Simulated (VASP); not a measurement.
# LiH (Fm-3m) in VASP: further runs, part 2 of 2

VASP 6.6.1. Earlier steps stand in the parts before.

## Step 3: Single point, PBE

Contents of INCAR:

```
PREC     = Accurate       # precision mode
ENCUT    = 750            # plane-wave cutoff, eV
EDIFF    = 1E-6           # SCF threshold, eV
ISMEAR   = 0              # smearing method
SIGMA    = 0.1            # smearing width, eV
LREAL    = False          # projectors in reciprocal space
LASPH    = True           # aspherical terms in the spheres
NELM     = 120            # most SCF steps
ALGO     = Normal         # electronic algorithm
ISIF     = 2              # what is computed and relaxed
LWAVE    = False          # write WAVECAR
LCHARG   = False          # write CHGCAR
GGA      = PE             # functional
NBANDS   = 9              # bands
GGA_COMPAT= False
```

Contents of KPOINTS:

```
Automatic mesh
0
Gamma
  8 8 8
```

Contents of POSCAR:

```
LiH
1.0
    0.0000000000      2.0367500000      2.0367500000
    2.0367500000      0.0000000000      2.0367500000
    2.0367500000      2.0367500000      0.0000000000
Li H
1 1
Direct
    0.0000000000      0.0000000000      0.0000000000
    0.5000000000      0.5000000000      0.5000000000
```

Potentials or basis: VASP PAW PBE potentials, release 64 (Li_sv, H).

On the command line:

```bash
$ cat potpaw_PBE.64/Li_sv/POTCAR potpaw_PBE.64/H/POTCAR > POTCAR
$ mpirun -np 1 vasp_std > vasp.out
```

OUTCAR:

```text
PREC = Accurate
   ENCUT = 750
   EDIFF = 1E-6
   ISMEAR = 0
   LREAL = False
   LASPH = True
   NELM = 120
   ISIF = 2
   GGA = PE

 ion  position               nearest neighbor table
   1  0.000  0.000  0.000-
   2  0.500  0.500  0.500-

  LATTYP: Found a face centered cubic cell.
 ALAT       =     4.0735000000

  Lattice vectors:

 A1 = (   0.0000000000,   2.0367500000,   2.0367500000)
 A2 = (   2.0367500000,   0.0000000000,   2.0367500000)
 A3 = (   2.0367500000,   2.0367500000,   0.0000000000)

Analysis of symmetry for initial positions (statically):
=====================================================================
 Subroutine PRICEL returns:
 Original cell was already a primitive cell.

 Routine SETGRP: Setting up the symmetry group for a
 face centered cubic supercell.

 Subroutine GETGRP returns: Found 48 space group operations
 (whereof 48 operations were pure point group operations)
 out of a pool of 48 trial point group operations.

The static configuration has the point symmetry O_h .

Analysis of symmetry for dynamics (positions and initial velocities):
=====================================================================
 Subroutine PRICEL returns:
 Original cell was already a primitive cell.

 Routine SETGRP: Setting up the symmetry group for a
 face centered cubic supercell.

 Subroutine GETGRP returns: Found 48 space group operations
 (whereof 48 operations were pure point group operations)
 out of a pool of 48 trial point group operations.

The dynamic configuration has the point symmetry O_h .

 Subroutine INISYM returns: Found 48 space group operations
 (whereof 48 operations are pure point group operations),
 and found     1 'primitive' translations

----------------------------------------------------------------------------------------

                                     Primitive cell

  volume of cell :      16.8983

  direct lattice vectors                    reciprocal lattice vectors
     0.000000000  2.036750000  2.036750000    -0.245489137  0.245489137  0.245489137
     2.036750000  0.000000000  2.036750000     0.245489137 -0.245489137  0.245489137
     2.036750000  2.036750000  0.000000000     0.245489137  0.245489137 -0.245489137

  length of vectors
     2.880399473  2.880399473  2.880399473     0.425199658  0.425199658  0.425199658

  position of ions in fractional coordinates (direct lattice)
     0.000000000  0.000000000  0.000000000
     0.500000000  0.500000000  0.500000000

  ion indices of the primitive-cell ions
   primitive index   ion index
                 1           1
                 2           2

----------------------------------------------------------------------------------------

 KPOINTS: Automatic mesh

Automatic generation of k-mesh.
 Grid dimensions read from file:
 generate k-points for:    8    8    8

 Generating k-lattice:

  Cartesian coordinates                     Fractional coordinates (reciprocal lattice)
    -0.030686142  0.030686142  0.030686142     0.125000000  0.000000000  0.000000000
     0.030686142 -0.030686142  0.030686142     0.000000000  0.125000000  0.000000000
     0.030686142  0.030686142 -0.030686142     0.000000000  0.000000000  0.125000000

  Length of vectors
     0.053149957  0.053149957  0.053149957

  Shift w.r.t. Gamma in fractional coordinates (k-lattice)
     0.000000000  0.000000000  0.000000000

 Subroutine IBZKPT returns following result:
 ===========================================

 Found     29 irreducible k-points:

 Following reciprocal coordinates:
            Coordinates               Weight
  0.000000  0.000000  0.000000      1.000000
  0.125000  0.000000  0.000000      8.000000
  0.250000  0.000000  0.000000      8.000000
  0.375000  0.000000  0.000000      8.000000
  0.500000  0.000000  0.000000      4.000000
  0.125000  0.125000  0.000000      6.000000
[... 16 lines left out ...]
  0.500000  0.250000  0.125000     48.000000
 -0.375000  0.250000  0.125000     24.000000
 [... further k-points ...]
   k-points           NKPTS =     29   k-points in BZ     NKDIM =     29   number of bands    NBANDS=      9
   number of dos      NEDOS =    301   number of ions     NIONS =      2
   total plane-waves  NPLWV =  21952
   dimension x,y,z NGX =    28 NGY =   28 NGZ =   28
   dimension x,y,z NGXF=    56 NGYF=   56 NGZF=   56
   ions per type =               1   1
   NGX,Y,Z   is equivalent  to a cutoff of  16.16, 16.16, 16.16 a.u.
   NGXF,Y,Z  is equivalent  to a cutoff of  32.32, 32.32, 32.32 a.u.
 SYSTEM =  unknown system
   PREC   = accura    normal or accurate (medium, high low for compatibility)
   ISTART =      0    job   : 0-new  1-cont  2-samecut
   ICHARG =      2    charge: 1-file 2-atom 10-const
   ISPIN  =      1    spin polarized calculation?
   LNONCOLLINEAR =      F non collinear calculations
   LSORBIT =      F    spin-orbit coupling
   LASPH  =      T    aspherical Exc in radial PAW
   ENCUT  =  750.0 eV  55.12 Ry    7.42 a.u.   6.43  6.43  6.43*2*pi/ulx,y,z
   NELM   =    120;   NELMIN=  2; NELMDL= -5     # of ELM steps
   EDIFF  = 0.1E-05   stopping-criterion for ELM
   LREAL  =      F    real-space projection
   EDIFFG = 0.1E-04   stopping-criterion for IOM
   NSW    =      0    number of steps for IOM
   IBRION =     -1    ionic relax: 0-MD 1-quasi-New 2-CG
   NFREE  =      0    steps in history (QN), initial steepest desc. (CG)
   ISIF   =      2    stress and relaxation
   ISYM   =      2    0-nonsym 1-usesym 2-fastsym
   POTIM  = 0.5000    time-step for ionic-motion
   TEBEG  =    0.0;   TEEND  =   0.0 temperature during run
   PSTRESS=    0.0 pullay stress
   NELECT =       4.0000    total number of electrons
   NUPDOWN=      -1.0000    fix difference up-down
   EMIN   =  10.00;   EMAX   =-10.00  energy-range for DOS
   EFERMI =   0.00;   METHOD = LEGACY
   ISMEAR =     0;   SIGMA  =   0.10  broadening in eV -4-tet -1-fermi 0-gaus
   EFERMI_NEDOS =   21; number of points for ismear=-14 and -15
   IALGO  =     38    algorithm
   IMIX   =      4    mixing-type and parameters
     AMIX     =   0.40;   BMIX     =  1.00
     AMIX_MAG =   1.60;   BMIX_MAG =  1.00
  volume/ion in A,a.u.               =       8.45        57.02
  Fermi-wavevector in a.u.,A,eV,Ry     =   1.012699  1.913724 13.953585  1.025560
  Thomas-Fermi vector in A             =   2.145824
   LORBIT       =      0    0 simple, 1 ext, 2 COOP (PROOUT), +10 PAW based schemes
   GGA     = PE    functional components
   LHFCALC =     F    Hartree Fock is set to
   AEXX    =    0.0000 exact exchange contribution
   IVDW    =     0    specifies the selected vdW correction
   LEPSILON=     F    determine dielectric tensor
   LRPA    =     F    only Hartree local field effects (RPA)
 non-spin polarized calculation
 Gauss-broadening in eV      SIGMA  =   0.10
  energy-cutoff  :      750.00
  volume of cell :       16.90
 maximum number of plane-waves:       817
 NGX is ok and might be reduce to    28

 number of electron       3.9999999 magnetization

 Free energy of the ion-electron system (eV)
  ---------------------------------------------------
  ext. energy  EPLUGINS =         0.00000000
  ---------------------------------------------------
  free energy    TOTEN  =        -6.12225274 eV

  energy without entropy =       -6.12225274  energy(sigma->0) =       -6.12225274

 E-fermi :   0.3379     XC(G=0):  -8.3586

 val. band max:       -0.1319806335   @ k =   0.5000   0.5000   0.0000
 cond. band min:       2.8827414549   @ k =   0.5000   0.5000   0.0000
 fundamental gap:      3.0147220885
 Fermi energy:         0.3379054545

 k-point     1 :       0.0000    0.0000    0.0000
  band No.  band energies     occupation
      1     -44.4619      2.00000
      2      -5.3894      2.00000
      3      15.3381      0.00000
      4      17.2744      0.00000
      5      17.2744      0.00000
      6      17.2744      0.00000
      7      21.9025      0.00000
      8      21.9025      0.00000
      9      21.9025      0.00000
[... 265 lines left out ...]
 k-point    24 :      -0.3750    0.2500    0.1250
  band No.  band energies     occupation
      1     -44.4176      2.00000
      2      -1.7475      2.00000
      3       4.8689      0.00000
      4       8.5273      0.00000
      5      12.7913      0.00000
      6      15.8337      0.00000
      7      22.2814      0.00000
      8      25.2454      0.00000
      9      26.4421      0.00000

 [... further k-points ...]

------------------------ aborting loop because EDIFF is reached ----------------------------------------

  FORCE on cell =-STRESS in cart. coord.  units (eV):
  Direction    XX          YY          ZZ          XY          YZ          ZX
  --------------------------------------------------------------------------------------
  -------------------------------------------------------------------------------------
  Total       -0.1920987     -0.1920987     -0.1920987     -0.0000000     -0.0000000     -0.0000000
  in kB      -18.2134300    -18.2134300    -18.2134300     -0.0000000     -0.0000000     -0.0000000
  external PRESSURE =     -18.2134300 kB  Pullay stress =       0.0000000 kB

 VOLUME and BASIS-vectors are now :
 -----------------------------------------------------------------------------
  energy-cutoff  :      750.00
  volume of cell :       16.90
      direct lattice vectors                 reciprocal lattice vectors
     0.000000000  2.036750000  2.036750000    -0.245489137  0.245489137  0.245489137
     2.036750000  0.000000000  2.036750000     0.245489137 -0.245489137  0.245489137
     2.036750000  2.036750000  0.000000000     0.245489137  0.245489137 -0.245489137

 POSITION                                       TOTAL-FORCE (eV/Angst)
 -----------------------------------------------------------------------------------
      0.00000      0.00000      0.00000         0.000000      0.000000      0.000000
      2.03675      2.03675      2.03675        -0.000000     -0.000000     -0.000000
 -----------------------------------------------------------------------------------
    total drift:                                0.000000      0.000000      0.000000

  FREE ENERGIE OF THE ION-ELECTRON SYSTEM (eV)
  ---------------------------------------------------
  free  energy   TOTEN  =        -6.1222527363 eV

  energy  without entropy=       -6.1222527363  energy(sigma->0) =       -6.12225274
```

Wall time 7.7 s (1 thread of Intel Xeon 8481C, shared host); peak memory 0.15 GiB.

What came out:

- Free energy: -6.1223 eV
- Pressure: -1.8 GPa
- Band gap on the k mesh: 3.01 eV

Levels at points of the mesh, in eV from the valence-band top:
| k point | band 1 | band 2 | band 3 | band 4 | band 5 |
| --- | --- | --- | --- | --- | --- |
| (0.00, 0.00, 0.00) | -44.33 | -5.26 | 15.47 | 17.41 | 17.41 |
| (0.50, 0.00, 0.00) | -44.29 | -2.49 | 4.80 | 13.25 | 16.07 |
| (0.50, 0.50, 0.00) | -44.28 | 0.00 | 3.01 | 10.58 | 10.58 |

## Step 4: Single point, PBE

This run uses another cell than the first one, of 8.05 Å³/atom.

Contents of INCAR:

```
SYSTEM = LiH
ALGO = Normal
EDIFF = 1E-6
ENCUT = 750
GGA = PE
GGA_COMPAT = .False.
ISIF = 2
ISMEAR = 0
LASPH = .True.
LCHARG = .False.
LREAL = .False.
LWAVE = .False.
NBANDS = 9
NELM = 120
PREC = Accurate
SIGMA = 0.02
```

Contents of KPOINTS:

```
k-points
0
Gamma
  10 10 10
  0 0 0
```

Contents of POSCAR:

```
LiH
1.0
    0.0000000000      2.0038162945      2.0038162945
    2.0038162945      0.0000000000      2.0038162945
    2.0038162945      2.0038162945      0.0000000000
Li H
1 1
Direct
    0.0000000000      0.0000000000      0.0000000000
    0.5000000000      0.5000000000      0.5000000000
```

On the command line:

```bash
$ cat potpaw_PBE.64/Li_sv/POTCAR potpaw_PBE.64/H/POTCAR > POTCAR
$ mpirun -np 1 vasp_std > vasp.out
```

Run time: 7.8 s. Hardware: 1 thread of Intel Xeon (Emerald Rapids), shared host; peak memory 0.15 GiB.

Results (log left out):

```
Free energy            : -6.1269 eV
Pressure               : -0.2 GPa
Band gap on the k mesh : 2.98 eV
```

Levels at points of the mesh, in eV from the valence-band top:
```tsv
k point	band 1	band 2	band 3	band 4	band 5
(0.00, 0.00, 0.00)	-44.28	-5.44	16.09	17.90	17.90
(0.50, 0.00, 0.00)	-44.23	-2.63	4.91	13.67	16.51
(0.50, 0.50, 0.00)	-44.22	0.00	2.98	10.82	10.82
```

A k mesh can miss the band edges. Expect the measured gap to be larger: semilocal functionals such as PBE lack the derivative discontinuity.

## Step 5: Summary

| task | cell | k mesh | smearing | gap on the mesh (eV) | pressure (GPa) |
| --- | --- | --- | --- | --- | --- |
| relaxation of cell and atoms | relaxed from a = 2.880 Å, angles 60.0°, 2 atoms | 10 × 10 × 10 | gaussian 0.02 eV | 2.98 | 0.0 |
| single point | a = 2.880 Å, angles 60.0°, 2 atoms | 8 × 8 × 8 | gaussian 0.1 eV | 3.01 | -1.8 |
| single point | a = 2.834 Å, angles 60.0°, 2 atoms | 10 × 10 × 10 | gaussian 0.02 eV | 2.98 | -0.2 |

Alike in all rows: level PBE; potentials or basis VASP PAW PBE potentials, release 64 (Li_sv, H); no spin polarisation; cutoff (eV) 750.

Absolute energies hang on the potentials; compare differences alone.
